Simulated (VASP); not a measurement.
Here is a VASP 6.6.1 calculation.

INCAR

```
SYSTEM = PbSe
ALGO = Normal
EDIFF = 1E-6
ENCUT = 500
GGA = PE
GGA_COMPAT = .False.
ISIF = 2
ISMEAR = 0
LASPH = .True.
LCHARG = .False.
LREAL = .False.
LWAVE = .False.
NBANDS = 17
NELM = 120
PREC = Accurate
SIGMA = 0.02
```

File KPOINTS:

```
k-points
0
Gamma
  10 10 10
  0 0 0
```

Contents of POSCAR:

```
PbSe
1.0
    0.0000000000      3.0702431508      3.0702431508
    3.0702431508      0.0000000000      3.0702431508
    3.0702431508      3.0702431508      0.0000000000
Pb Se
1 1
Direct
    0.0000000000      0.0000000000      0.0000000000
    0.5000000000      0.5000000000      0.5000000000
```

Potentials or basis: VASP PAW PBE potentials, release 64 (Pb_d, Se).

Run with:

```console
$ cat potpaw_PBE.64/Pb_d/POTCAR potpaw_PBE.64/Se/POTCAR > POTCAR
$ mpirun -np 1 vasp_std > vasp.out
```

(1) What does it give for the band gap on the k mesh?

(2) Predict the pressure.

## Answers

(1) 0.32 eV.

(2) 1.9 GPa.

Caveat: spin-orbit coupling is left out, which moves the levels of the heavy elements.

The PBE single point behind this (2 atoms in its input) took 30 s on one MPI rank of Intel Xeon 8481C. The host was shared with other jobs, which can slow a run.
